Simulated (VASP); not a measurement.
# Al2Cl (P1) in VASP: relaxation of cell and atoms with PBE

Aim: the relaxation of cell and atoms of Al2Cl with PBE.

All numbers are computed with VASP 6.6.1; they aren't measurements. Logs are shortened: lines on timing, memory, paths and dates and some standing lists are left out, and cuts for length are marked.

### Step 1. The cell of the first run

The typed cell holds 12 atoms: a = 5.469 Å, b = 7.344 Å, c = 7.367 Å, α = 86.93°, β = 88.74°, γ = 86.15°.

### Step 2. Relaxation of cell and atoms, PBE

File INCAR:

```
ALGO     = Normal         # electronic algorithm
EDIFF    = 1E-7           # SCF threshold, eV
EDIFFG   = -0.04          # ionic threshold
ENCUT    = 600            # plane-wave cutoff, eV
GGA      = PE             # functional
IBRION   = 2              # ionic algorithm
ISIF     = 3              # what is computed and relaxed
ISMEAR   = 0              # smearing method
LASPH    = T              # aspherical terms in the spheres
LCHARG   = F              # write CHGCAR
LREAL    = F              # projectors in reciprocal space
LWAVE    = F              # write WAVECAR
NELM     = 80             # most SCF steps
NSW      = 90             # ionic steps
PREC     = Accurate       # precision mode
SIGMA    = 0.1            # smearing width, eV
```

File KPOINTS:

```
k-points
0
Gamma
  4 4 4
```

File POSCAR:

```
Al2Cl
1.0
    5.4610535016      0.1704564436     -0.2353109790
    0.2506184574      7.3329041322     -0.3272095847
    0.4554826017      0.7056844906      7.3192238155
Al Cl
8 4
Direct
    0.7340521685      0.9651325117      0.1533707728
    0.7005269442      0.9437098605      0.5419610924
    0.4327988233      0.1899454268      0.3501373253
    0.7952999678      0.1661249013      0.8213513420
    0.2170041518      0.0266632164      0.0815367796
    0.2658204754      0.1360907743      0.6921838389
    0.3431285646      0.7913310369      0.3717411876
    0.5334575273      0.8508409588      0.8666858340
    0.9877682749      0.3350024073      0.0451508494
    0.0147510123      0.6900792967      0.5370935328
    0.4745300587      0.5002830407      0.2758164255
    0.5008620312      0.4047965686      0.7629710196
```

Potentials or basis: VASP PAW PBE potentials, release 64 (Al, Cl).

The run is started by

```sh
> cat potpaw_PBE.64/Al/POTCAR potpaw_PBE.64/Cl/POTCAR > POTCAR
> mpirun -np 1 vasp_std > vasp.out
```

OUTCAR:

```text
EDIFF = 1E-7
   EDIFFG = -0.04
   ENCUT = 600
   GGA = PE
   IBRION = 2
   ISIF = 3
   ISMEAR = 0
   LASPH = T
   LREAL = F
   NELM = 80
   NSW = 90
   PREC = Accurate

 ion  position               nearest neighbor table
   1  0.734  0.965  0.153-   8 2.60   3 2.71   5 2.74   4 2.81   2 2.86   5 2.89   7 2.96
   2  0.701  0.944  0.542-  10 2.45   8 2.61   3 2.62   7 2.68   4 2.77   1 2.86   6 2.91
   3  0.433  0.190  0.350-  11 2.34   2 2.62   6 2.68   5 2.70   1 2.71   7 3.00
   4  0.795  0.166  0.821-  12 2.33   9 2.42   6 2.72   2 2.77   8 2.80   1 2.81   6 3.09   5 3.12

   5  0.217  0.027  0.082-   9 2.52   8 2.64   3 2.70   1 2.74   7 2.75   1 2.89   6 2.95   4 3.12

   6  0.266  0.136  0.692-  12 2.51   3 2.68   4 2.72   8 2.75   2 2.91   5 2.95   4 3.09
   7  0.343  0.791  0.372-  10 2.29  11 2.35   2 2.68   5 2.75   1 2.96   3 3.00
   8  0.533  0.851  0.867-   1 2.60   2 2.61   5 2.64   6 2.75   4 2.80
   9  0.988  0.335  0.045-   4 2.42   5 2.52
  10  0.015  0.690  0.537-   7 2.29   2 2.45
  11  0.475  0.500  0.276-   3 2.34   7 2.35
  12  0.501  0.405  0.763-   4 2.33   6 2.51

  LATTYP: Found a triclinic cell.
 ALAT       =    10.6773474588
 B/A-ratio  =     0.6878560560
 C/A-ratio  =     0.8502272625
 COS(alpha) =     0.0029752229
 COS(beta)  =     0.5528630359
 COS(gamma) =     0.7247594695

  Lattice vectors:

 A1 = (   0.7061010591,   8.0385886228,   6.9920142308)
 A2 = (   0.2506184574,   7.3329041322,  -0.3272095847)
 A3 = (  -5.0055708999,   0.5352280470,   7.5545347945)

Analysis of symmetry for initial positions (statically):
=====================================================================
 Subroutine PRICEL returns:
 Original cell was already a primitive cell.

 Routine SETGRP: Setting up the symmetry group for a
 triclinic supercell.

 Subroutine GETGRP returns: Found  1 space group operations
 (whereof  1 operations were pure point group operations)
 out of a pool of  2 trial point group operations.

The static configuration has the point symmetry C_1 .

Analysis of symmetry for dynamics (positions and initial velocities):
=====================================================================
 Subroutine PRICEL returns:
 Original cell was already a primitive cell.

 Routine SETGRP: Setting up the symmetry group for a
 triclinic supercell.

 Subroutine GETGRP returns: Found  1 space group operations
 (whereof  1 operations were pure point group operations)
 out of a pool of  2 trial point group operations.

The dynamic configuration has the point symmetry C_1 .

 Subroutine INISYM returns: Found  1 space group operations
 (whereof  1 operations are pure point group operations),
 and found     1 'primitive' translations

----------------------------------------------------------------------------------------

                                     Primitive cell

  volume of cell :     294.7684

  direct lattice vectors                    reciprocal lattice vectors
     5.461053502  0.170456444 -0.235310979     0.182862485 -0.006728575 -0.010730978
     0.250618457  7.332904132 -0.327209585    -0.004795848  0.135963894 -0.012810537
     0.455482602  0.705684491  7.319223816     0.005664576  0.005862013  0.135708810

  length of vectors
     5.468777926  7.344478112  7.367258124     0.183300616  0.136650248  0.135953417

  position of ions in fractional coordinates (direct lattice)
     0.734052168  0.965132512  0.153370773
     0.700526944  0.943709861  0.541961092
     0.432798823  0.189945427  0.350137325
     0.795299968  0.166124901  0.821351342
     0.217004152  0.026663216  0.081536780
     0.265820475  0.136090774  0.692183839
     0.343128565  0.791331037  0.371741188
     0.533457527  0.850840959  0.866685834
     0.987768275  0.335002407  0.045150849
     0.014751012  0.690079297  0.537093533
     0.474530059  0.500283041  0.275816425
     0.500862031  0.404796569  0.762971020

  ion indices of the primitive-cell ions
   primitive index   ion index
                 1           1
[... 25 lines left out ...]
     0.001416144  0.001465503  0.033927202    -0.000000000  0.000000000  0.250000000

  Length of vectors
     0.045825154  0.034162562  0.033988354

  Shift w.r.t. Gamma in fractional coordinates (k-lattice)
     0.000000000  0.000000000  0.000000000

 Subroutine IBZKPT returns following result:
 ===========================================

 Found     36 irreducible k-points:

 Following reciprocal coordinates:
            Coordinates               Weight
  0.000000  0.000000  0.000000      1.000000
  0.250000 -0.000000 -0.000000      2.000000
  0.500000 -0.000000 -0.000000      1.000000
 -0.000000  0.250000 -0.000000      2.000000
  0.250000  0.250000 -0.000000      2.000000
  0.500000  0.250000 -0.000000      2.000000
[... 16 lines left out ...]
  0.000000 -0.250000  0.250000      2.000000
  0.250000 -0.250000  0.250000      2.000000
 [... further k-points ...]
   k-points           NKPTS =     36   k-points in BZ     NKDIM =     36   number of bands    NBANDS=     33
   number of dos      NEDOS =    301   number of ions     NIONS =     12
   total plane-waves  NPLWV = 172800
   dimension x,y,z NGX =    48 NGY =   60 NGZ =   60
   dimension x,y,z NGXF=    96 NGYF=  120 NGZF=  120
   ions per type =               8   4
   NGX,Y,Z   is equivalent  to a cutoff of  14.59, 13.58, 13.54 a.u.
   NGXF,Y,Z  is equivalent  to a cutoff of  29.18, 27.16, 27.08 a.u.
 SYSTEM =  unknown system
   PREC   = accura    normal or accurate (medium, high low for compatibility)
   ISTART =      0    job   : 0-new  1-cont  2-samecut
   ICHARG =      2    charge: 1-file 2-atom 10-const
   ISPIN  =      1    spin polarized calculation?
   LNONCOLLINEAR =      F non collinear calculations
   LSORBIT =      F    spin-orbit coupling
   LASPH  =      T    aspherical Exc in radial PAW
   ENCUT  =  600.0 eV  44.10 Ry    6.64 a.u.  10.92 14.67 14.71*2*pi/ulx,y,z
   NELM   =     80;   NELMIN=  2; NELMDL= -5     # of ELM steps
   EDIFF  = 0.1E-06   stopping-criterion for ELM
   LREAL  =      F    real-space projection
   EDIFFG = -.4E-01   stopping-criterion for IOM
   NSW    =     90    number of steps for IOM
   IBRION =      2    ionic relax: 0-MD 1-quasi-New 2-CG
   NFREE  =      1    steps in history (QN), initial steepest desc. (CG)
   ISIF   =      3    stress and relaxation
   ISYM   =      2    0-nonsym 1-usesym 2-fastsym
   POTIM  = 0.5000    time-step for ionic-motion
   TEBEG  =    0.0;   TEEND  =   0.0 temperature during run
   PSTRESS=    0.0 pullay stress
   NELECT =      52.0000    total number of electrons
   NUPDOWN=      -1.0000    fix difference up-down
   EMIN   =  10.00;   EMAX   =-10.00  energy-range for DOS
   EFERMI =   0.00;   METHOD = LEGACY
   ISMEAR =     0;   SIGMA  =   0.10  broadening in eV -4-tet -1-fermi 0-gaus
   EFERMI_NEDOS =   21; number of points for ismear=-14 and -15
   IALGO  =     38    algorithm
   IMIX   =      4    mixing-type and parameters
     AMIX     =   0.40;   BMIX     =  1.00
     AMIX_MAG =   1.60;   BMIX_MAG =  1.00
  volume/ion in A,a.u.               =      24.56       165.77
  Fermi-wavevector in a.u.,A,eV,Ry     =   0.918154  1.735060 11.469810  0.843007
  Thomas-Fermi vector in A             =   2.043204
   LORBIT       =      0    0 simple, 1 ext, 2 COOP (PROOUT), +10 PAW based schemes
   GGA     = PE    functional components
   LHFCALC =     F    Hartree Fock is set to
   AEXX    =    0.0000 exact exchange contribution
   IVDW    =     0    specifies the selected vdW correction
   LEPSILON=     F    determine dielectric tensor
   LRPA    =     F    only Hartree local field effects (RPA)
 conjugate gradient relaxation of ions
 non-spin polarized calculation
 Gauss-broadening in eV      SIGMA  =   0.10
  energy-cutoff  :      600.00
  volume of cell :      294.77
 maximum number of plane-waves:      9857
 NGX is ok and might be reduce to    48

--------------------------------------- Ionic step        1  -------------------------------------------

 number of electron      52.0000001 magnetization

 Free energy of the ion-electron system (eV)
  ---------------------------------------------------
  ext. energy  EPLUGINS =         0.00000000
  ---------------------------------------------------
  free energy    TOTEN  =       -40.45613707 eV

  energy without entropy =      -40.43510383  energy(sigma->0) =      -40.44562045

------------------------ aborting loop because EDIFF is reached ----------------------------------------

  FORCE on cell =-STRESS in cart. coord.  units (eV):
  Direction    XX          YY          ZZ          XY          YZ          ZX
  --------------------------------------------------------------------------------------
  -------------------------------------------------------------------------------------
  Total       -0.5205477      0.1024845      0.4440350      0.2976789     -0.0483471      0.4784771
  in kB       -2.8293735      0.5570422      2.4134980      1.6179973     -0.2627846      2.6007037
  external PRESSURE =       0.0470556 kB  Pullay stress =       0.0000000 kB
[... 119 lines left out ...]
  FREE ENERGIE OF THE ION-ELECTRON SYSTEM (eV)
  ---------------------------------------------------
  free  energy   TOTEN  =       -40.4799222426 eV

  energy  without entropy=      -40.4595764578  energy(sigma->0) =      -40.46974935

[... ionic steps 4 to 21 ...]

--------------------------------------- Ionic step       22  -------------------------------------------

 number of electron      51.9999999 magnetization

------------------------ aborting loop because EDIFF is reached ----------------------------------------
[... 87 lines left out ...]
--------------------------------------- Ionic step       24  -------------------------------------------

 number of electron      51.9999999 magnetization

 Free energy of the ion-electron system (eV)
  ---------------------------------------------------
  ext. energy  EPLUGINS =         0.00000000
  ---------------------------------------------------
  free energy    TOTEN  =       -40.56025480 eV

  energy without entropy =      -40.54520096  energy(sigma->0) =      -40.55272788

 E-fermi :   3.9857     XC(G=0):  -8.2633

 val. band max:        3.9775716280   @ k =   0.5000   0.5000   0.2500
 cond. band min:       3.9993497242   @ k =   0.0000  -0.2500   0.2500
 fundamental gap:      0.0217780962
 Fermi energy:         3.9856590980

 k-point     1 :       0.0000    0.0000    0.0000
  band No.  band energies     occupation
      1     -13.1632      2.00000
      2     -12.9022      2.00000
      3     -12.6160      2.00000
      4     -12.5397      2.00000
      5      -4.9887      2.00000
      6      -3.5550      2.00000
[... 853 lines left out ...]
     32       6.2186      0.00000
     33       6.5352      0.00000

 [... further k-points ...]

------------------------ aborting loop because EDIFF is reached ----------------------------------------

  FORCE on cell =-STRESS in cart. coord.  units (eV):
  Direction    XX          YY          ZZ          XY          YZ          ZX
  --------------------------------------------------------------------------------------
  -------------------------------------------------------------------------------------
  Total       -0.0002861      0.0465853      0.0550169     -0.0263698      0.0265345      0.0456125
  in kB       -0.0015371      0.2502980      0.2955999     -0.1416820      0.1425674      0.2450713
  external PRESSURE =       0.1814536 kB  Pullay stress =       0.0000000 kB
[... 27 lines left out ...]
  FREE ENERGIE OF THE ION-ELECTRON SYSTEM (eV)
  ---------------------------------------------------
  free  energy   TOTEN  =       -40.5602548018 eV

  energy  without entropy=      -40.5452009585  energy(sigma->0) =      -40.55272788

 reached required accuracy - stopping structural energy minimisation
```

It took 2.7 h on 1 thread of Oxide Virtual Turin-like, shared host; peak memory 0.64 GiB.

Results:

```
Free energy                           : -40.5603 eV
Relaxed volume                        : 24.85 Å³/atom
Relaxed cell                          : a = 5.442 Å, b = 7.411 Å, c = 7.482 Å, α = 83.99°, β = 88.18°, γ = 83.66°
Space group after relaxing (to 0.1 Å) : P1 (No. 1)
Energy gained by relaxing             : 8.7 meV/atom
Ionic steps                           : 24
Pressure after relaxing               : 0.0 GPa
Largest force after relaxing          : 0.031 eV/Å
Band gap on the k mesh                : zero (bands 26 and 27 overlap by 0.70 eV)
```

Forces on the atoms (eV/Å):
```
Al  -0.011 -0.011  0.003
Al  -0.018  0.008 -0.007
Al   0.001 -0.017  0.000
Al  -0.006  0.017  0.018
Al   0.011 -0.011  0.005
Al  -0.005 -0.004 -0.017
Al  -0.005  0.004  0.003
Al   0.022  0.014  0.017
Cl   0.001  0.010 -0.009
Cl   0.008 -0.011  0.006
Cl  -0.006 -0.009 -0.011
Cl   0.009  0.008 -0.008
```

The path:
```
step  energy change (eV)  largest force (eV/Å)  pressure (GPa)  volume (Å³)
   1              0.0000                0.1991            0.00       294.77
   2             -0.0115                0.1588            0.03       294.80
   3             -0.0238                0.1722            0.14       294.84
   4             -0.0332                0.1411            0.04       295.91
   5             -0.0416                0.1741           -0.16       298.21
   6             -0.0498                0.1079            0.03       297.39
   7             -0.0528                0.1770            0.23       296.55
   8             -0.0596                0.1685            0.09       297.53
   9             -0.0651                0.1555           -0.18       299.56
  10             -0.0723                0.1062           -0.10       299.26
  11             -0.0771                0.0946            0.04       298.77
  12             -0.0817                0.0777            0.00       299.02
  13             -0.0854                0.0800           -0.07       299.52
  14             -0.0894                0.0628            0.03       298.80
  15             -0.0907                0.1108            0.14       298.09
  16             -0.0937                0.0848            0.00       298.80
  17             -0.0946                0.0700           -0.12       299.45
  18             -0.0970                0.0526           -0.02       298.74
  19             -0.0973                0.0690            0.04       298.30
  20             -0.0992                0.0549            0.02       298.38
  21             -0.0998                0.0578           -0.01       298.46
  22             -0.1018                0.0433           -0.01       298.41
  23             -0.1029                0.0482           -0.01       298.34
  24             -0.1041                0.0313            0.02       298.20
```

Final structure:
```
CELL_PARAMETERS angstrom
5.42970 0.29186 -0.21790
0.41708 7.39748 -0.14848
0.48719 0.90656 7.41137
ATOMIC_POSITIONS crystal
Al 0.75920 0.97357 0.16709
Al 0.66494 0.90719 0.55047
Al 0.43534 0.18524 0.35240
Al 0.81024 0.15739 0.80583
Al 0.24014 0.05389 0.07352
Al 0.27832 0.14015 0.69249
Al 0.31079 0.80316 0.35042
Al 0.56441 0.85499 0.89375
Cl 0.97451 0.32833 0.04706
Cl 0.01492 0.68929 0.55055
Cl 0.44579 0.50744 0.26878
Cl 0.50141 0.39936 0.74763
```

Levels at points of the mesh, in eV from the Fermi level:
```
           k point  band 24  band 25  band 26  band 27  band 28  band 29
(0.00, 0.00, 0.00)    -1.51    -1.33    -0.69    -0.26     0.53     0.89
(0.50, 0.00, 0.00)    -1.08    -0.52     0.10     0.52     1.23     1.42
(0.00, 0.50, 0.00)    -1.43    -1.24    -0.80    -0.60     0.59     1.28
(0.50, 0.50, 0.00)    -1.41    -0.63    -0.02     0.61     1.23     1.47
(0.00, 0.00, 0.50)    -2.03    -1.89    -0.89     0.48     0.79     1.04
(0.50, 0.00, 0.50)    -1.41    -1.13    -0.80     0.79     0.96     1.18
(0.00, 0.50, 0.50)    -2.27    -1.99    -1.11     0.74     0.99     1.14
(0.50, 0.50, 0.50)    -1.75    -1.12    -0.57     0.67     1.00     1.26
```

The gap in the log of VASP goes by the Fermi energy; the results here count the filled bands.